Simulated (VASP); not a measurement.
Ga2SbP, 4 atoms in the cell. Symmetry: P3m1, No. 156, trigonal system. Conventional cell: a = 4.039 Å, b = 4.039 Å, c = 6.699 Å, α = 90.00°, β = 90.00°, γ = 120.00°. Ga (site symmetry 3m) has 1 P at 2.34 Å and 3 Sb at 2.55 Å within 3.1 Å. Ga (site symmetry 3m) has 3 P at 2.43 Å and 1 Sb at 2.63 Å within 3.2 Å. Within 3.4 Å of Sb (site symmetry 3m) lie 4 Ga at 2.55 to 2.63 Å. P (site symmetry 3m) has 4 Ga at 2.34 to 2.43 Å within 3.1 Å. 

| Quantity | Value |
| --- | --- |
| Program | VASP 6.6.1 |
| Task | relaxation of shape and atoms at fixed volume |
| Functional | PBEsol |
| Potentials or basis | VASP PAW PBE potentials, release 64 (Ga_d, Sb, P) |
| Cutoff | 500 eV |
| k mesh | 12 × 12 × 6 |
| Occupations | fermi-dirac, width 0.15 eV |
| Spin | no spin polarisation |
| Dipole correction | no |
| Further INCAR settings | ALGO = Normal; EDIFF = 1e-07; IBRION = 2; EDIFFG = -0.001; NSW = 80; ISIF = 4 |

Potentials or basis: VASP PAW PBE potentials, release 64 (Ga_d, Sb, P).

Run with:

```console
$ cat potpaw_PBE.64/Ga_d/POTCAR potpaw_PBE.64/Sb/POTCAR potpaw_PBE.64/P/POTCAR > POTCAR
$ mpirun -np 1 vasp_std > vasp.out
```

Hardware: 1 thread of Oxide Virtual Turin-like Processor (shared host).

**Question.** Estimate the wall time of this run.

**Answer.** Wall time 16 min on 1 thread of Oxide Virtual Turin-like Processor, on a shared host, peak memory 0.32 GiB. Counts: scf iterations 62, k points 100, ion steps 11.
